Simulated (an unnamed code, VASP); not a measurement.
# Ta2N in VASP and in the unnamed code

```
Ta N
1.0
     5.26410    0.00000    0.03948
    -2.63205    4.55884   -0.01974
     0.03684    0.00000    4.91260
Ta N
6 3
Direct
  0.66680 0.66680 0.75279
  0.00000 0.33320 0.75279
  0.33320 0.00000 0.75279
  0.33320 0.33320 0.24721
  0.00000 0.66680 0.24721
  0.66680 0.00000 0.24721
  0.66667 0.33333 0.50000
  0.33333 0.66667 0.50000
  0.00000 0.00000 0.00000
```

Change from the starting cell: strain +0.0150 x Voigt [0, 0, 0, 0, 1, 0], atoms carried along.

Alike in both runs: task single point; functional PBEsol; k mesh 12 × 12 × 8; occupations gaussian, width 0.15 eV; no spin polarisation.

|  | VASP | unnamed code |
| --- | --- | --- |
| version | VASP 6.6.1 | unnamed code |
| potentials or method | VASP PAW PBE potentials, release 64 (Ta_pv, N) | scalar-relativistic, plane waves, PAW |
| plane-wave cutoff (eV) | 520 | 420 |
| valence electrons in the cell | 81 | 93 |

```csv
,VASP,unnamed code,unnamed code less VASP
gap on the k mesh at the Fermi level (eV),none,none,-
pressure (GPa),0.6,0.0,-0.60
"traceless stress, the component that is largest in VASP (GPa)",-2.92,-2.90,+0.017
rms of the force components (eV/Å),0.040,0.039,-0.0014
```

VASP's potentials were made for PBE, not for PBEsol. Atom by atom the forces differ by 0.008 eV/Å (rms over components). A gap of «none» marks a metal or a gap that the smearing closes. VASP's potentials hold 81 valence electrons a cell and the unnamed code's 93, so a difference there can come from the potentials and not from the codes.

Spin-orbit coupling is off throughout.

Time and hardware:

- unnamed code: 39 s of wall time on 2 threads of an Intel Xeon Platinum 8488C (Sapphire Rapids), started by `dft run input.yaml --threads 2 --pin off --max-ram 5120MiB --backend cpu --events-out ev --progress --plain --runs-dir out`.

Each time is that of a single run on a host shared with other jobs, which can slow it. A run may also have computed things that aren't shown. The unnamed code was a development build. These times show the scale of the cost.
